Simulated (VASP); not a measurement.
Crystal: Ba2S.

```
Ba S
1.0
    -2.65514    3.76361    2.68847
     2.65514   -3.76361    2.68847
     2.65514    3.76361   -2.68847
Ba S
2 1
Cartesian
  2.6551 1.8912 0.3015
  0.0000 1.8724 2.9899
  0.0000 0.0000 5.6795
```

* Program: VASP 6.6.1
* Task: relaxation of cell and atoms
* Functional: PBE
* Potentials or basis: VASP PAW PBE potentials, release 64 (Ba_sv, S)
* Cutoff: 600 eV
* k mesh: 12 × 12 × 12
* Occupations: gaussian, width 0.1 eV
* Spin: no spin polarisation

At the start: pressure 0.7 GPa; volume 35.82 Å³/atom.

**Question.** How do energy, volume and symmetry change on relaxing?

**Answer.** Over 9 steps the energy falls by 2.4 meV/atom and the volume is 36.79 Å³/atom (+2.7 %); space group Fm-3m (No. 225, to 0.1 Å) before and after.

Step by step:
```tsv
step	energy change (eV)	largest force (eV/Å)	pressure (GPa)	volume (Å³)
1	0.0000	0.0027	0.74	107.46
2	-0.0067	0.0105	0.07	110.07
3	-0.0068	0.0113	-0.01	110.40
4	-0.0068	0.0112	0.00	110.34
5	-0.0069	0.0120	0.00	110.33
6	-0.0070	0.0148	0.01	110.29
7	-0.0071	0.0125	0.00	110.36
8	-0.0071	0.0082	-0.04	110.50
9	-0.0071	0.0042	-0.01	110.37
```

Final structure:
```
CELL_PARAMETERS angstrom
-2.69262 3.80617 2.69241
2.69262 -3.80617 2.69241
2.69262 3.80617 -2.69241
ATOMIC_POSITIONS crystal
Ba 0.30632 0.55614 0.75018
Ba 0.80596 0.55614 0.24982
S 0.05612 0.05612 0.00000
```

The PBE cell relaxation behind this (3 atoms in its input) took 63 min of wall time on one MPI rank of Intel Xeon Platinum 8488C (Sapphire Rapids). Command: `mpirun -np 1 vasp_std > vasp.out`. The host was shared with other jobs.
